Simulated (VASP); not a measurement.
# HfO2 (Fm-3m) in VASP: further runs

HfO2 is run at these levels: LDA, PBE; tasks: single point.

Everything below comes from runs of VASP 6.6.1. Logs are shortened: lines on timing, memory, paths and dates and some standing lists are left out, and cuts for length are marked.

### Step 1. The cell of the first run

Symmetry: Fm-3m, No. 225, cubic system. The conventional cell has a = 5.058 Å, b = 5.058 Å, c = 5.058 Å, α = 90.00°, β = 90.00°, γ = 90.00°. Within 2.9 Å of Hf (site symmetry m-3m) lie 8 O at 2.19 Å. O (site symmetry -43m) has 4 Hf at 2.19 Å and 6 O at 2.53 Å within 2.9 Å.

### Step 2. Single point, LDA

The input, INCAR:

```
ALGO     = Normal         # electronic algorithm
EDIFF    = 1E-6           # SCF threshold, eV
ENCUT    = 600            # plane-wave cutoff, eV
GGA_COMPAT= False        
ISIF     = 2              # what is computed and relaxed
ISMEAR   = 0              # smearing method
LASPH    = True           # aspherical terms in the spheres
LCHARG   = False          # write CHGCAR
LREAL    = False          # projectors in reciprocal space
LWAVE    = False          # write WAVECAR
NBANDS   = 18             # bands
NELM     = 120            # most SCF steps
PREC     = Accurate       # precision mode
SIGMA    = 0.01           # smearing width, eV
```

The input, KPOINTS:

```
k-points
0
Gamma
  6 6 6
```

The input, POSCAR:

```
HfO2
1.0
    0.0000000000      2.5291823190      2.5291823190
    2.5291823190      0.0000000000      2.5291823190
    2.5291823190      2.5291823190      0.0000000000
Hf O
1 2
Direct
    0.0000000000      0.0000000000      0.0000000000
    0.2500000000      0.2500000000      0.2500000000
    0.7500000000      0.7500000000      0.7500000000
```

Potentials or basis: VASP PAW LDA potentials, release 64 (Hf_pv, O).

On the command line:

```
cat potpaw_LDA.64/Hf_pv/POTCAR potpaw_LDA.64/O/POTCAR > POTCAR
mpirun -np 1 vasp_std > vasp.out
```

OUTCAR:

```text
EDIFF = 1E-6
   ENCUT = 600
   ISIF = 2
   ISMEAR = 0
   LASPH = True
   LREAL = False
   NELM = 120
   PREC = Accurate

 ion  position               nearest neighbor table
   1  0.000  0.000  0.000-   3 2.19   3 2.19   3 2.19   2 2.19   2 2.19   2 2.19   3 2.19   2 2.19

   2  0.250  0.250  0.250-   1 2.19   1 2.19   1 2.19   1 2.19
   3  0.750  0.750  0.750-   1 2.19   1 2.19   1 2.19   1 2.19

  LATTYP: Found a face centered cubic cell.
 ALAT       =     5.0583646380

  Lattice vectors:

 A1 = (   0.0000000000,   2.5291823190,   2.5291823190)
 A2 = (   2.5291823190,   0.0000000000,   2.5291823190)
 A3 = (   2.5291823190,   2.5291823190,   0.0000000000)

Analysis of symmetry for initial positions (statically):
=====================================================================
 Subroutine PRICEL returns:
 Original cell was already a primitive cell.

 Routine SETGRP: Setting up the symmetry group for a
 face centered cubic supercell.

 Subroutine GETGRP returns: Found 48 space group operations
 (whereof 48 operations were pure point group operations)
 out of a pool of 48 trial point group operations.

The static configuration has the point symmetry O_h .

Analysis of symmetry for dynamics (positions and initial velocities):
=====================================================================
 Subroutine PRICEL returns:
 Original cell was already a primitive cell.

 Routine SETGRP: Setting up the symmetry group for a
 face centered cubic supercell.

 Subroutine GETGRP returns: Found 48 space group operations
 (whereof 48 operations were pure point group operations)
 out of a pool of 48 trial point group operations.

The dynamic configuration has the point symmetry O_h .

 Subroutine INISYM returns: Found 48 space group operations
 (whereof 48 operations are pure point group operations),
 and found     1 'primitive' translations

----------------------------------------------------------------------------------------

                                     Primitive cell

  volume of cell :      32.3572

  direct lattice vectors                    reciprocal lattice vectors
     0.000000000  2.529182319  2.529182319    -0.197692351  0.197692351  0.197692351
     2.529182319  0.000000000  2.529182319     0.197692351 -0.197692351  0.197692351
     2.529182319  2.529182319  0.000000000     0.197692351  0.197692351 -0.197692351

  length of vectors
     3.576803937  3.576803937  3.576803937     0.342413197  0.342413197  0.342413197

  position of ions in fractional coordinates (direct lattice)
     0.000000000  0.000000000  0.000000000
     0.250000000  0.250000000  0.250000000
     0.750000000  0.750000000  0.750000000

  ion indices of the primitive-cell ions
   primitive index   ion index
                 1           1
                 2           2
                 3           3

----------------------------------------------------------------------------------------

 KPOINTS: k-points

Automatic generation of k-mesh.
 Grid dimensions read from file:
 generate k-points for:    6    6    6

 Generating k-lattice:

  Cartesian coordinates                     Fractional coordinates (reciprocal lattice)
    -0.032948725  0.032948725  0.032948725     0.166666667  0.000000000  0.000000000
     0.032948725 -0.032948725  0.032948725     0.000000000  0.166666667  0.000000000
     0.032948725  0.032948725 -0.032948725     0.000000000  0.000000000  0.166666667

  Length of vectors
     0.057068866  0.057068866  0.057068866

  Shift w.r.t. Gamma in fractional coordinates (k-lattice)
     0.000000000  0.000000000  0.000000000

 Subroutine IBZKPT returns following result:
 ===========================================

 Found     16 irreducible k-points:

 Following reciprocal coordinates:
            Coordinates               Weight
  0.000000  0.000000  0.000000      1.000000
  0.166667  0.000000  0.000000      8.000000
  0.333333  0.000000  0.000000      8.000000
  0.500000  0.000000  0.000000      4.000000
  0.166667  0.166667  0.000000      6.000000
  0.333333  0.166667  0.000000     24.000000
[... 8 lines left out ...]
 -0.333333  0.333333  0.166667     24.000000
 -0.333333  0.500000  0.166667     12.000000
   k-points           NKPTS =     16   k-points in BZ     NKDIM =     16   number of bands    NBANDS=     18
   number of dos      NEDOS =    301   number of ions     NIONS =      3
   total plane-waves  NPLWV =  27000
   dimension x,y,z NGX =    30 NGY =   30 NGZ =   30
   dimension x,y,z NGXF=    60 NGYF=   60 NGZF=   60
   ions per type =               1   2
   NGX,Y,Z   is equivalent  to a cutoff of  13.94, 13.94, 13.94 a.u.
   NGXF,Y,Z  is equivalent  to a cutoff of  27.89, 27.89, 27.89 a.u.
 SYSTEM =  unknown system
   PREC   = accura    normal or accurate (medium, high low for compatibility)
   ISTART =      0    job   : 0-new  1-cont  2-samecut
   ICHARG =      2    charge: 1-file 2-atom 10-const
   ISPIN  =      1    spin polarized calculation?
   LNONCOLLINEAR =      F non collinear calculations
   LSORBIT =      F    spin-orbit coupling
   LASPH  =      T    aspherical Exc in radial PAW
   ENCUT  =  600.0 eV  44.10 Ry    6.64 a.u.   7.14  7.14  7.14*2*pi/ulx,y,z
   NELM   =    120;   NELMIN=  2; NELMDL= -5     # of ELM steps
   EDIFF  = 0.1E-05   stopping-criterion for ELM
   LREAL  =      F    real-space projection
   EDIFFG = 0.1E-04   stopping-criterion for IOM
   NSW    =      0    number of steps for IOM
   IBRION =     -1    ionic relax: 0-MD 1-quasi-New 2-CG
   NFREE  =      0    steps in history (QN), initial steepest desc. (CG)
   ISIF   =      2    stress and relaxation
   ISYM   =      2    0-nonsym 1-usesym 2-fastsym
   POTIM  = 0.5000    time-step for ionic-motion
   TEBEG  =    0.0;   TEEND  =   0.0 temperature during run
   PSTRESS=    0.0 pullay stress
   NELECT =      22.0000    total number of electrons
   NUPDOWN=      -1.0000    fix difference up-down
   EMIN   =  10.00;   EMAX   =-10.00  energy-range for DOS
   EFERMI =   0.00;   METHOD = LEGACY
   ISMEAR =     0;   SIGMA  =   0.01  broadening in eV -4-tet -1-fermi 0-gaus
   EFERMI_NEDOS =   21; number of points for ismear=-14 and -15
   IALGO  =     38    algorithm
   IMIX   =      4    mixing-type and parameters
     AMIX     =   0.40;   BMIX     =  1.00
     AMIX_MAG =   1.60;   BMIX_MAG =  1.00
  volume/ion in A,a.u.               =      10.79        72.79
  Fermi-wavevector in a.u.,A,eV,Ry     =   1.439546  2.720348 28.195259  2.072293
  Thomas-Fermi vector in A             =   2.558390
   LORBIT       =      0    0 simple, 1 ext, 2 COOP (PROOUT), +10 PAW based schemes
   GGA     = CA    functional components
   LHFCALC =     F    Hartree Fock is set to
   AEXX    =    0.0000 exact exchange contribution
   IVDW    =     0    specifies the selected vdW correction
   LEPSILON=     F    determine dielectric tensor
   LRPA    =     F    only Hartree local field effects (RPA)
 non-spin polarized calculation
 Gauss-broadening in eV      SIGMA  =   0.01
  energy-cutoff  :      600.00
  volume of cell :       32.36
 maximum number of plane-waves:      1106
 NGX is ok and might be reduce to    30
   NGX = 15   NGY = 15   NGZ = 15

 number of electron      21.9999998 magnetization

 Free energy of the ion-electron system (eV)
  ---------------------------------------------------
  ext. energy  EPLUGINS =         0.00000000
  ---------------------------------------------------
  free energy    TOTEN  =       -33.02283094 eV

  energy without entropy =      -33.02283094  energy(sigma->0) =      -33.02283094

 E-fermi :   4.1751     XC(G=0): -12.3486

 val. band max:        4.1116620080   @ k =   0.5000   0.5000   0.0000
 cond. band min:       7.7253453280   @ k =   0.5000   0.5000   0.0000
 fundamental gap:      3.6136833200
 Fermi energy:         4.1750674372

 k-point     1 :       0.0000    0.0000    0.0000
  band No.  band energies     occupation
      1     -25.3493      2.00000
      2     -25.3493      2.00000
      3     -25.3493      2.00000
      4     -14.4044      2.00000
      5     -11.2086      2.00000
      6      -1.3378      2.00000
[... 10 lines left out ...]
     17      14.5649      0.00000
     18      16.7541      0.00000

 k-point     2 :       0.1667    0.0000    0.0000
  band No.  band energies     occupation
      1     -25.4718      2.00000
      2     -25.3628      2.00000
      3     -25.3628      2.00000
      4     -14.0310      2.00000
      5     -11.5098      2.00000
      6      -1.0747      2.00000
[... 10 lines left out ...]
     17      14.1225      0.00000
     18      16.7444      0.00000

 k-point     3 :       0.3333    0.0000    0.0000
  band No.  band energies     occupation
      1     -25.7021      2.00000
      2     -25.3896      2.00000
      3     -25.3896      2.00000
      4     -13.3399      2.00000
      5     -11.9198      2.00000
      6      -0.5435      2.00000
[... 10 lines left out ...]
     17      13.5963      0.00000
     18      16.1495      0.00000

 k-point     4 :       0.5000    0.0000    0.0000
  band No.  band energies     occupation
      1     -25.8109      2.00000
      2     -25.4029      2.00000
      3     -25.4029      2.00000
      4     -13.1178      2.00000
      5     -11.9364      2.00000
      6      -0.2984      2.00000
[... 10 lines left out ...]
     17      13.4973      0.00000
     18      16.4981      0.00000

 k-point     5 :       0.1667    0.1667    0.0000
  band No.  band energies     occupation
      1     -25.4811      2.00000
      2     -25.3828      2.00000
      3     -25.3828      2.00000
      4     -13.8927      2.00000
      5     -11.6141      2.00000
      6      -1.0253      2.00000
[... 10 lines left out ...]
     17      13.9653      0.00000
     18      16.7363      0.00000

 k-point     6 :       0.3333    0.1667    0.0000
  band No.  band energies     occupation
      1     -25.6480      2.00000
      2     -25.4236      2.00000
      3     -25.4128      2.00000
      4     -13.2500      2.00000
      5     -12.0075      2.00000
      6      -0.6314      2.00000
[... 10 lines left out ...]
     17      13.8450      0.00000
     18      16.7120      0.00000

 k-point     7 :       0.5000    0.1667    0.0000
  band No.  band energies     occupation
      1     -25.7664      2.00000
      2     -25.4787      2.00000
      3     -25.4229      2.00000
      4     -12.8816      2.00000
      5     -12.0830      2.00000
      6      -0.7372      2.00000
[... 10 lines left out ...]
     17      14.3966      0.00000
     18      16.6512      0.00000

 k-point     8 :      -0.3333    0.1667    0.0000
  band No.  band energies     occupation
      1     -25.7288      2.00000
      2     -25.4914      2.00000
      3     -25.4031      2.00000
      4     -12.9520      2.00000
      5     -12.0923      2.00000
      6      -0.8176      2.00000
[... 10 lines left out ...]
     17      14.5112      0.00000
     18      16.5973      0.00000
[... 61 lines left out ...]
     17      15.7261      0.00000
     18      16.7420      0.00000

 k-point    12 :      -0.3333    0.3333    0.0000
  band No.  band energies     occupation
      1     -25.6767      2.00000
      2     -25.6473      2.00000
      3     -25.4396      2.00000
      4     -12.5404      2.00000
      5     -12.2338      2.00000
      6      -1.4091      2.00000
[... 10 lines left out ...]
     17      15.9258      0.00000
     18      16.7233      0.00000

 k-point    13 :       0.5000    0.5000    0.0000
  band No.  band energies     occupation
      1     -25.8356      2.00000
      2     -25.4822      2.00000
      3     -25.4822      2.00000
      4     -12.5752      2.00000
      5     -12.1080      2.00000
      6      -2.5082      2.00000
[... 10 lines left out ...]
     17      16.7343      0.00000
     18      17.2728      0.00000

 k-point    14 :       0.5000    0.3333    0.1667
  band No.  band energies     occupation
      1     -25.7100      2.00000
      2     -25.5264      2.00000
      3     -25.4346      2.00000
      4     -12.6935      2.00000
      5     -12.2670      2.00000
      6      -0.9710      2.00000
[... 10 lines left out ...]
     17      14.9114      0.00000
     18      16.7306      0.00000

 k-point    15 :      -0.3333    0.3333    0.1667
  band No.  band energies     occupation
      1     -25.7100      2.00000
      2     -25.5996      2.00000
      3     -25.4540      2.00000
      4     -12.5364      2.00000
      5     -12.2381      2.00000
      6      -0.9600      2.00000
[... 10 lines left out ...]
     17      15.7473      0.00000
     18      16.7212      0.00000

 k-point    16 :      -0.3333    0.5000    0.1667
  band No.  band energies     occupation
      1     -25.7501      2.00000
      2     -25.5735      2.00000
      3     -25.4840      2.00000
      4     -12.4535      2.00000
      5     -12.2200      2.00000
      6      -1.8829      2.00000
[... 10 lines left out ...]
     17      16.7293      0.00000
     18      17.0369      0.00000

------------------------ aborting loop because EDIFF is reached ----------------------------------------

  FORCE on cell =-STRESS in cart. coord.  units (eV):
  Direction    XX          YY          ZZ          XY          YZ          ZX
  --------------------------------------------------------------------------------------
  -------------------------------------------------------------------------------------
  Total       -2.4761471     -2.4761471     -2.4761471     -0.0000000     -0.0000000      0.0000000
  in kB     -122.6073805   -122.6073805   -122.6073805     -0.0000000     -0.0000000      0.0000000
  external PRESSURE =    -122.6073805 kB  Pullay stress =       0.0000000 kB

 VOLUME and BASIS-vectors are now :
 -----------------------------------------------------------------------------
  energy-cutoff  :      600.00
  volume of cell :       32.36
      direct lattice vectors                 reciprocal lattice vectors
     0.000000000  2.529182319  2.529182319    -0.197692351  0.197692351  0.197692351
     2.529182319  0.000000000  2.529182319     0.197692351 -0.197692351  0.197692351
     2.529182319  2.529182319  0.000000000     0.197692351  0.197692351 -0.197692351

 POSITION                                       TOTAL-FORCE (eV/Angst)
 -----------------------------------------------------------------------------------
      0.00000      0.00000      0.00000        -0.000000     -0.000000     -0.000000
      1.26459      1.26459      1.26459         0.000000      0.000000      0.000000
      3.79377      3.79377      3.79377        -0.000000     -0.000000     -0.000000
 -----------------------------------------------------------------------------------
    total drift:                                0.000000     -0.000000      0.000000

  FREE ENERGIE OF THE ION-ELECTRON SYSTEM (eV)
  ---------------------------------------------------
  free  energy   TOTEN  =       -33.0228309446 eV

  energy  without entropy=      -33.0228309446  energy(sigma->0) =      -33.02283094
```

Run time: 6.2 s. Hardware: 1 thread of Intel Xeon 6975P-C (Granite Rapids), shared host; peak memory 0.15 GiB.

What came out:

```yaml
Free_energy: -33.0228 eV
Pressure: -12.3 GPa
Band_gap_on_the_k_mesh: 3.61 eV, direct
```

Caveat: spin-orbit coupling is left out, which moves the levels of the heavy elements. A hybrid or GW would open this gap; LDA tends to underestimate it.

### Step 3. Single point, PBE

The input, INCAR:

```
SYSTEM = HfO2
PREC = Accurate ; ENCUT = 600
EDIFF = 1E-6 ; ISMEAR = 0
SIGMA = 0.01 ; LREAL = .False.
LASPH = .True. ; NELM = 120
ALGO = Normal ; ISIF = 2
LWAVE = .False. ; LCHARG = .False.
GGA = PE ; NBANDS = 18
GGA_COMPAT = .False.
```

The input, KPOINTS:

```
regular mesh
0
Gamma
  10 10 10
  0 0 0
```

POSCAR is that of step 2.

Potentials or basis: VASP PAW PBE potentials, release 64 (Hf_pv, O).

On the command line:

```
cat potpaw_PBE.64/Hf_pv/POTCAR potpaw_PBE.64/O/POTCAR > POTCAR
mpirun -np 1 vasp_std > vasp.out
```

It took 18 s on 1 thread of Intel Xeon 6975P-C (Granite Rapids), shared host; peak memory 0.19 GiB.

Results (log left out):

| Quantity | Value |
| --- | --- |
| Free energy | -30.2515 eV |
| Pressure | 1.9 GPa |
| Band gap on the k mesh | 3.82 eV, direct |

Levels at points of the mesh, in eV from the valence-band top:
| k point | band 7 | band 8 | band 9 | band 10 | band 11 | band 12 | band 13 | band 14 | band 15 | band 16 |
| --- | --- | --- | --- | --- | --- | --- | --- | --- | --- | --- |
| (0.00, 0.00, 0.00) | -5.38 | -5.38 | -0.61 | -0.61 | -0.61 | 3.90 | 3.90 | 5.89 | 10.51 | 10.51 |
| (0.50, 0.00, 0.00) | -4.34 | -3.05 | -2.74 | -1.84 | -1.84 | 4.64 | 4.64 | 7.05 | 9.09 | 9.46 |
| (0.50, 0.50, 0.00) | -3.48 | -3.48 | -1.54 | -1.54 | 0.00 | 3.82 | 5.54 | 6.70 | 8.22 | 8.22 |

Caveat: spin-orbit coupling is left out, which moves the levels of the heavy elements. A k mesh can miss the band edges.
